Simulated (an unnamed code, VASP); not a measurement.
**Two plane-wave programs on La**

```
La
1.0
     3.79631    0.00000    0.00000
    -1.89816    3.28770    0.00000
     0.00000    0.00000   12.04126
La
4
Direct
  0.00000 0.00000 0.00000
  0.00000 0.00000 0.50000
  0.33333 0.66667 0.25000
  0.66667 0.33333 0.75000
```

Alike in both runs: task single point; functional PBE; k mesh 6 × 6 × 2; occupations gaussian, width 0.1 eV; no spin polarisation.

|  | VASP | unnamed code |
| --- | --- | --- |
| version | VASP 6.6.1 | unnamed code |
| potentials or method | VASP PAW PBE potentials, release 64 (La) | scalar-relativistic, plane waves, PAW |
| plane-wave cutoff (eV) | 520 | 420 |
| valence electrons in the cell | 44 | 44 |

|  | VASP | unnamed code | unnamed code less VASP |
| --- | --- | --- | --- |
| gap on the k mesh at the Fermi level (eV) | none | none | - |
| pressure (GPa) | -0.1 | -0.2 | -0.09 |
| traceless stress, the component that is largest in VASP (GPa) | 0.42 | 0.42 | +0.006 |

A gap of «none» marks a metal or a gap that the smearing closes.

Neither program's run includes spin-orbit coupling.

Cost of the runs:

- unnamed code: 0.96 s of wall time on 8 threads of an Intel Xeon Platinum 8559C (Emerald Rapids), started by `dft run input.yaml --threads 8 --pin off --max-ram 22528MiB --backend cpu --events-out ev --progress --plain --runs-dir out`.

Each run was timed once on a host shared with other jobs, which can slow it. A time includes anything else that the run computed. The unnamed code was a development build.
